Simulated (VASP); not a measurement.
# Ag in VASP: further runs

Ag is run at these levels: LDA; tasks: electric field gradients.

Everything below comes from runs of VASP 6.6.1. Logs are shortened: lines on timing, memory, paths and dates and some standing lists are left out, and cuts for length are marked.

### Step 1. The cell of the first run

The typed cell holds 2 atoms: a = 2.930 Å, b = 2.943 Å, c = 4.790 Å, α = 90.21°, β = 90.57°, γ = 120.43°.

### Step 2. Electric field gradients, LDA (equal xy, yz and zx shear strains of -1 %)

Input file INCAR:

```
SYSTEM = Ag
PREC = Accurate ; ENCUT = 520
EDIFF = 1E-8 ; ISMEAR = -1
SIGMA = 0.05 ; LREAL = .FALSE.
LASPH = .TRUE. ; NELM = 100
ALGO = Normal ; ISIF = 2
LWAVE = .FALSE. ; LCHARG = .FALSE.
LEFG = .TRUE. ; NBANDS = 18
```

Input file KPOINTS:

```
Automatic mesh
0
G
  14 14 8
  0 0 0
```

Input file POSCAR:

```
Ag
1.0
    2.9299980804     -0.0146499904     -0.0146499904
   -1.4776863040      2.5447777659     -0.0053622686
   -0.0239500000     -0.0239500000      4.7900000000
Ag
2
Direct
    0.3333333333      0.6666666667      0.2500000000
    0.6666666667      0.3333333333      0.7500000000
```

Potentials or basis: VASP PAW LDA potentials, release 64 (Ag).

Started as:

```
> cat potpaw_LDA.64/Ag/POTCAR > POTCAR
> mpirun -np 1 vasp_std > vasp.out
```

OUTCAR:

```text
SYSTEM = Ag
   PREC = Accurate
   ENCUT = 520
   EDIFF = 1E-8
   ISMEAR = -1
   LREAL = .FALSE.
   LASPH = .TRUE.
   NELM = 100
   ISIF = 2

 ion  position               nearest neighbor table
   1  0.333  0.667  0.250-   2 2.91   2 2.92   2 2.93   2 2.94   2 2.95   2 2.95
   2  0.667  0.333  0.750-   1 2.91   1 2.92   1 2.93   1 2.94   1 2.95   1 2.95

  LATTYP: Found a triclinic cell.
 ALAT       =     2.9173886520
 B/A-ratio  =     1.0043472704
 C/A-ratio  =     1.6419203335
 COS(alpha) =     0.0099745013
 COS(beta)  =     0.0136846555
 COS(gamma) =     0.4934979113

  Lattice vectors:

 A1 = (   1.4523117764,   2.5301277755,  -0.0200122590)
 A2 = (   2.9299980804,  -0.0146499904,  -0.0146499904)
 A3 = (   0.0239500000,   0.0239500000,  -4.7900000000)

Analysis of symmetry for initial positions (statically):
=====================================================================
 Subroutine PRICEL returns:
 Original cell was already a primitive cell.

 Routine SETGRP: Setting up the symmetry group for a
 triclinic supercell.

 Subroutine GETGRP returns: Found  2 space group operations
 (whereof  2 operations were pure point group operations)
 out of a pool of  2 trial point group operations.

The static configuration has the point symmetry S_2 .

Analysis of symmetry for dynamics (positions and initial velocities):
=====================================================================
 Subroutine PRICEL returns:
 Original cell was already a primitive cell.

 Routine SETGRP: Setting up the symmetry group for a
 triclinic supercell.

 Subroutine GETGRP returns: Found  2 space group operations
 (whereof  2 operations were pure point group operations)
 out of a pool of  2 trial point group operations.

The dynamic configuration has the point symmetry S_2 .

 Subroutine INISYM returns: Found  2 space group operations
 (whereof  2 operations are pure point group operations),
 and found     1 'primitive' translations

----------------------------------------------------------------------------------------

                                     Primitive cell

  volume of cell :      35.6097

  direct lattice vectors                    reciprocal lattice vectors
     2.929998080 -0.014649990 -0.014649990     0.342304544  0.198773052  0.002705388
    -1.477686304  2.544777766 -0.005362269     0.001980481  0.394115810  0.001980481
    -0.023950000 -0.023950000  4.790000000     0.001049139  0.001049139  0.208778759

  length of vectors
     2.930071329  2.942699347  4.790119749     0.395841441  0.394125762  0.208784031

  position of ions in fractional coordinates (direct lattice)
     0.333333333  0.666666667  0.250000000
     0.666666667  0.333333333  0.750000000

  ion indices of the primitive-cell ions
   primitive index   ion index
                 1           1
                 2           2

----------------------------------------------------------------------------------------

 KPOINTS: Automatic mesh

Automatic generation of k-mesh.
 Grid dimensions read from file:
 generate k-points for:   14   14    8

 Generating k-lattice:

  Cartesian coordinates                     Fractional coordinates (reciprocal lattice)
     0.024450325  0.014198075  0.000193242     0.071428571  0.000000000  0.000000000
     0.000141463  0.028151129  0.000141463     0.000000000  0.071428571  0.000000000
     0.000131142  0.000131142  0.026097345     0.000000000 -0.000000000  0.125000000

  Length of vectors
     0.028274389  0.028151840  0.026098004

  Shift w.r.t. Gamma in fractional coordinates (k-lattice)
     0.000000000  0.000000000  0.000000000

 Subroutine IBZKPT returns following result:
 ===========================================

 Found    788 irreducible k-points:

 Following reciprocal coordinates:
            Coordinates               Weight
  0.000000  0.000000  0.000000      1.000000
  0.071429  0.000000 -0.000000      2.000000
  0.142857  0.000000 -0.000000      2.000000
  0.214286  0.000000 -0.000000      2.000000
  0.285714  0.000000  0.000000      2.000000
  0.357143 -0.000000  0.000000      2.000000
[... 16 lines left out ...]
  0.000000  0.142857 -0.000000      2.000000
  0.071429  0.142857 -0.000000      2.000000
 [... further k-points ...]
   k-points           NKPTS =    788   k-points in BZ     NKDIM =    788   number of bands    NBANDS=     18
   number of dos      NEDOS =    301   number of ions     NIONS =      2
   total plane-waves  NPLWV =  20736
   dimension x,y,z NGX =    24 NGY =   24 NGZ =   36
   dimension x,y,z NGXF=    48 NGYF=   48 NGZF=   72
   ions per type =               2
   NGX,Y,Z   is equivalent  to a cutoff of  13.62, 13.56, 12.49 a.u.
   NGXF,Y,Z  is equivalent  to a cutoff of  27.23, 27.12, 24.99 a.u.
 SYSTEM =  Ag
   PREC   = accura    normal or accurate (medium, high low for compatibility)
   ISTART =      0    job   : 0-new  1-cont  2-samecut
   ICHARG =      2    charge: 1-file 2-atom 10-const
   ISPIN  =      1    spin polarized calculation?
   LNONCOLLINEAR =      F non collinear calculations
   LSORBIT =      F    spin-orbit coupling
   LASPH  =      T    aspherical Exc in radial PAW
   ENCUT  =  520.0 eV  38.22 Ry    6.18 a.u.   5.45  5.47  8.91*2*pi/ulx,y,z
   NELM   =    100;   NELMIN=  2; NELMDL= -5     # of ELM steps
   EDIFF  = 0.1E-07   stopping-criterion for ELM
   LREAL  =      F    real-space projection
   EDIFFG = 0.1E-06   stopping-criterion for IOM
   NSW    =      0    number of steps for IOM
   IBRION =     -1    ionic relax: 0-MD 1-quasi-New 2-CG
   NFREE  =      0    steps in history (QN), initial steepest desc. (CG)
   ISIF   =      2    stress and relaxation
   ISYM   =      2    0-nonsym 1-usesym 2-fastsym
   POTIM  = 0.5000    time-step for ionic-motion
   TEBEG  =    0.0;   TEEND  =   0.0 temperature during run
   PSTRESS=    0.0 pullay stress
   NELECT =      22.0000    total number of electrons
   NUPDOWN=      -1.0000    fix difference up-down
   EMIN   =  10.00;   EMAX   =-10.00  energy-range for DOS
   EFERMI =   0.00;   METHOD = LEGACY
   ISMEAR =    -1;   SIGMA  =   0.05  broadening in eV -4-tet -1-fermi 0-gaus
   EFERMI_NEDOS =   21; number of points for ismear=-14 and -15
   IALGO  =     38    algorithm
   IMIX   =      4    mixing-type and parameters
     AMIX     =   0.40;   BMIX     =  1.00
     AMIX_MAG =   1.60;   BMIX_MAG =  1.00
  volume/ion in A,a.u.               =      17.80       120.15
  Fermi-wavevector in a.u.,A,eV,Ry     =   1.394311  2.634866 26.451133  1.944103
  Thomas-Fermi vector in A             =   2.517873
   LORBIT       =      0    0 simple, 1 ext, 2 COOP (PROOUT), +10 PAW based schemes
   GGA     = CA    functional components
   LHFCALC =     F    Hartree Fock is set to
   AEXX    =    0.0000 exact exchange contribution
   IVDW    =     0    specifies the selected vdW correction
   LEPSILON=     F    determine dielectric tensor
   LRPA    =     F    only Hartree local field effects (RPA)
 non-spin polarized calculation
  energy-cutoff  :      520.00
  volume of cell :       35.61
 maximum number of plane-waves:       983
 NGX is ok and might be reduce to    24

 number of electron      22.0000004 magnetization

 Free energy of the ion-electron system (eV)
  ---------------------------------------------------
  ext. energy  EPLUGINS =         0.00000000
  ---------------------------------------------------
  free energy    TOTEN  =        -7.42301472 eV

  energy without entropy =       -7.41875691  energy(sigma->0) =       -7.42088582

 E-fermi :   7.5095     XC(G=0): -12.3291

 val. band max:        7.4993750264   @ k =   0.5000  -0.4286   0.2500
 cond. band min:       7.5156841017   @ k =  -0.0714  -0.4286   0.2500
 fundamental gap:      0.0163090752
 Fermi energy:         7.5094732733

 k-point     1 :       0.0000    0.0000    0.0000
  band No.  band energies     occupation
      1       0.0373      2.00000
      2       1.4218      2.00000
      3       2.9227      2.00000
      4       2.9817      2.00000
      5       3.0675      2.00000
      6       3.2081      2.00000
[... 10 lines left out ...]
     17      25.2170      0.00000
     18      25.3111      0.00000

 k-point     2 :       0.0714    0.0000   -0.0000
  band No.  band energies     occupation
      1       0.1756      2.00000
      2       1.5027      2.00000
      3       2.8580      2.00000
      4       3.0568      2.00000
      5       3.1240      2.00000
      6       3.2408      2.00000
[... 10 lines left out ...]
     17      25.0603      0.00000
     18      25.8147      0.00000

 k-point     3 :       0.1429    0.0000   -0.0000
  band No.  band energies     occupation
      1       0.5704      2.00000
      2       1.7069      2.00000
      3       2.7338      2.00000
      4       3.1466      2.00000
      5       3.2617      2.00000
      6       3.2705      2.00000
[... 10 lines left out ...]
     17      25.3354      0.00000
     18      25.6732      0.00000

 k-point     4 :       0.2143    0.0000   -0.0000
  band No.  band energies     occupation
      1       1.1338      2.00000
      2       1.8845      2.00000
      3       2.6928      2.00000
      4       2.8629      2.00000
      5       3.0882      2.00000
      6       3.2774      2.00000
[... 375 lines left out ...]
      4       3.0732      2.00000
      5       3.1352      2.00000
      6       3.1902      2.00000
[... 10 lines left out ...]
     17      25.0577      0.00000
     18      25.8669      0.00000

 k-point    23 :       0.0000    0.1429   -0.0000
  band No.  band energies     occupation
      1       0.5647      2.00000
      2       1.7008      2.00000
      3       2.7154      2.00000
      4       3.1145      2.00000
      5       3.2625      2.00000
      6       3.2907      2.00000
[... 10 lines left out ...]
     17      25.3159      0.00000
     18      25.6349      0.00000

 k-point    24 :       0.0714    0.1429   -0.0000
  band No.  band energies     occupation
      1       0.9304      2.00000
      2       1.8599      2.00000
      3       2.6287      2.00000
      4       3.0462      2.00000
      5       3.1031      2.00000
      6       3.2756      2.00000
[... 10 lines left out ...]
     17      24.6089      0.00000
     18      25.3106      0.00000

 [... further k-points ...]

------------------------ aborting loop because EDIFF is reached ----------------------------------------

  FORCE on cell =-STRESS in cart. coord.  units (eV):
  Direction    XX          YY          ZZ          XY          YZ          ZX
  --------------------------------------------------------------------------------------
  -------------------------------------------------------------------------------------
  Total       -2.2945630     -2.2932900     -2.3644788      0.0664828      0.0652442      0.0650506
  in kB     -103.2386796   -103.1814005   -106.3843793      2.9912422      2.9355148      2.9268034
  external PRESSURE =    -104.2681531 kB  Pullay stress =       0.0000000 kB

 VOLUME and BASIS-vectors are now :
 -----------------------------------------------------------------------------
  energy-cutoff  :      520.00
  volume of cell :       35.61
      direct lattice vectors                 reciprocal lattice vectors
     2.929998080 -0.014649990 -0.014649990     0.342304544  0.198773052  0.002705388
    -1.477686304  2.544777766 -0.005362269     0.001980481  0.394115810  0.001980481
    -0.023950000 -0.023950000  4.790000000     0.001049139  0.001049139  0.208778759

 POSITION                                       TOTAL-FORCE (eV/Angst)
 -----------------------------------------------------------------------------------
     -0.01445      1.68565      1.18904         0.008465     -0.000158      0.000822
      1.44281      0.82053      3.58095        -0.008465      0.000158     -0.000822
 -----------------------------------------------------------------------------------
    total drift:                               -0.000000      0.000000     -0.000000

  FREE ENERGIE OF THE ION-ELECTRON SYSTEM (eV)
  ---------------------------------------------------
  free  energy   TOTEN  =        -7.4230147203 eV

  energy  without entropy=       -7.4187569108  energy(sigma->0) =       -7.42088582

 Electric field gradients (V/A^2)
---------------------------------------------------------------------
 ion       V_xx      V_yy      V_zz      V_xy      V_xz      V_yz
---------------------------------------------------------------------
   1      -1.878    -1.886     3.764    -1.139    -1.381    -1.384
   2      -1.878    -1.886     3.764    -1.139    -1.381    -1.384
---------------------------------------------------------------------

 Electric field gradients after diagonalization (V/A^2)
 (convention: |V_zz| > |V_xx| > |V_yy|)
----------------------------------------------------------------------
 ion       V_xx      V_yy      V_zz     asymmetry (V_yy - V_xx)/ V_zz
----------------------------------------------------------------------
   1      -3.544    -0.743     4.287       0.653
   2      -3.544    -0.743     4.287       0.653
----------------------------------------------------------------------

           NMR quadrupolar parameters

 Cq : quadrupolar parameter    Cq=e*Q*V_zz/h
 eta: asymmetry parameters     (V_yy - V_xx)/ V_zz
 Q  : nuclear electric quadrupole moment in mb (millibarn)
----------------------------------------------------------------------
 ion       Cq(MHz)       eta       Q (mb)
----------------------------------------------------------------------
   1       0.010       0.653       1.000
   2       0.010       0.653       1.000
----------------------------------------------------------------------
```

It took 6.6 min on 1 thread of AMD EPYC 7R43 (Zen 3), shared host; peak memory 0.43 GiB.

What came out:

```yaml
Free_energy: -7.4230 eV
Pressure: -10.4 GPa
Largest_force: 0.009 eV/Å
Band_gap_on_the_k_mesh: zero (bands 11 and 12 overlap by 6.81 eV)
Largest_electric_field_gradient_by_atom: Ag +4.3 V/Å²
```

Forces in eV/Å, atoms in the order of the input:
```
Ag   0.008  0.000  0.001
Ag  -0.008  0.000 -0.001
```

Electric field gradients, principal values (V/Å²):
```csv
atom,least,middle,greatest (by size)
1 Ag,-0.743,-3.544,4.287
2 Ag,-0.743,-3.544,4.287
```

Caveat: the cell differs from its parent crystal (equal xy, yz and zx shear strains of -1 %); the cell stands under tension; without QUAD_EFG the Cq values of the log hold for a quadrupole moment of 1 mb, not for the nuclei.

### Step 3. Electric field gradients, LDA (zz strain of +1 %)

Input file INCAR:

```
PREC = Accurate
ENCUT = 400
EDIFF = 1E-8
ISMEAR = -1
SIGMA = 0.05
LREAL = False
LASPH = True
NELM = 120
ALGO = Normal
ISIF = 2
LWAVE = False
LCHARG = False
GGA = CA
LEFG = True
NBANDS = 18
GGA_COMPAT = False
```

Input file KPOINTS:

```
Automatic mesh
0
Gamma
  14 14 8
```

Input file POSCAR:

```
Ag
1.0
    2.9299980804      0.0000000000      0.0000000000
   -1.4649990402      2.5374527707      0.0000000000
    0.0000000000      0.0000000000      4.8379000000
Ag
2
Direct
    0.3333333333      0.6666666667      0.2500000000
    0.6666666667      0.3333333333      0.7500000000
```

Potentials or basis: VASP PAW LDA potentials, release 64 (Ag).

Started as:

```
> cat potpaw_LDA.64/Ag/POTCAR > POTCAR
> mpirun -np 1 vasp_std > vasp.out
```

OUTCAR:

```text
PREC = Accurate
   ENCUT = 400
   EDIFF = 1E-8
   ISMEAR = -1
   LREAL = False
   LASPH = True
   NELM = 120
   ISIF = 2
   GGA = CA

 ion  position               nearest neighbor table
   1  0.333  0.667  0.250-   2 2.95   2 2.95   2 2.95   2 2.95   2 2.95   2 2.95
   2  0.667  0.333  0.750-   1 2.95   1 2.95   1 2.95   1 2.95   1 2.95   1 2.95

  LATTYP: Found a hexagonal cell.
 ALAT       =     2.9299980804
 C/A-ratio  =     1.6511614913

  Lattice vectors:

 A1 = (   2.9299980804,   0.0000000000,   0.0000000000)
 A2 = (  -1.4649990402,   2.5374527707,   0.0000000000)
 A3 = (   0.0000000000,   0.0000000000,   4.8379000000)

Analysis of symmetry for initial positions (statically):
=====================================================================
 Subroutine PRICEL returns:
 Original cell was already a primitive cell.

 Routine SETGRP: Setting up the symmetry group for a
[... 695 lines left out ...]
  energy-cutoff  :      400.00
  volume of cell :       35.97
      direct lattice vectors                 reciprocal lattice vectors
     2.929998080  0.000000000  0.000000000     0.341297152  0.197048003  0.000000000
    -1.464999040  2.537452771  0.000000000     0.000000000  0.394096005  0.000000000
     0.000000000  0.000000000  4.837900000     0.000000000  0.000000000  0.206701255

 POSITION                                       TOTAL-FORCE (eV/Angst)
 -----------------------------------------------------------------------------------
     -0.00000      1.69164      1.20948         0.000000     -0.000000      0.000000
      1.46500      0.84582      3.62843        -0.000000      0.000000      0.000000
 -----------------------------------------------------------------------------------
    total drift:                               -0.000000      0.000000     -0.000000

  FREE ENERGIE OF THE ION-ELECTRON SYSTEM (eV)
  ---------------------------------------------------
  free  energy   TOTEN  =        -7.3988254279 eV

  energy  without entropy=       -7.3942807412  energy(sigma->0) =       -7.39655308

 Electric field gradients (V/A^2)
---------------------------------------------------------------------
 ion       V_xx      V_yy      V_zz      V_xy      V_xz      V_yz
---------------------------------------------------------------------
   1      -2.773    -2.774     5.547    -0.001     0.000    -0.000
   2      -2.773    -2.774     5.547    -0.001    -0.000     0.000
---------------------------------------------------------------------

 Electric field gradients after diagonalization (V/A^2)
 (convention: |V_zz| > |V_xx| > |V_yy|)
----------------------------------------------------------------------
 ion       V_xx      V_yy      V_zz     asymmetry (V_yy - V_xx)/ V_zz
----------------------------------------------------------------------
   1      -2.775    -2.772     5.547       0.001
   2      -2.775    -2.772     5.547       0.001
----------------------------------------------------------------------

           NMR quadrupolar parameters

 Cq : quadrupolar parameter    Cq=e*Q*V_zz/h
 eta: asymmetry parameters     (V_yy - V_xx)/ V_zz
 Q  : nuclear electric quadrupole moment in mb (millibarn)
----------------------------------------------------------------------
 ion       Cq(MHz)       eta       Q (mb)
----------------------------------------------------------------------
   1       0.013       0.001       1.000
   2       0.013       0.001       1.000
----------------------------------------------------------------------
```

It took 38 s on 1 thread of Intel Xeon 8481C, shared host; peak memory 0.16 GiB.

Results:

```
Free energy                             : -7.3988 eV
Pressure                                : -11.5 GPa
Band gap on the k mesh                  : zero (bands 11 and 12 overlap by 6.88 eV)
Largest electric field gradient by atom : Ag +5.5 V/Å²
```

Stress tensor (GPa, compression positive):
```
-11.15   0.00   0.00
  0.00 -11.15   0.00
  0.00   0.00 -12.19
```

Electric field gradients, principal values (V/Å²):
| atom | least | middle | greatest (by size) |
| --- | --- | --- | --- |
| 1 Ag | -2.772 | -2.775 | 5.547 |
| 2 Ag | -2.772 | -2.775 | 5.547 |

Caveat: the cell differs from its parent crystal (zz strain of +1 %); the cell stands under tension; without QUAD_EFG the Cq values of the log hold for a quadrupole moment of 1 mb, not for the nuclei.

[end of part 1 of 2]

The gap in the log of VASP goes by the Fermi energy; the results here count the filled bands.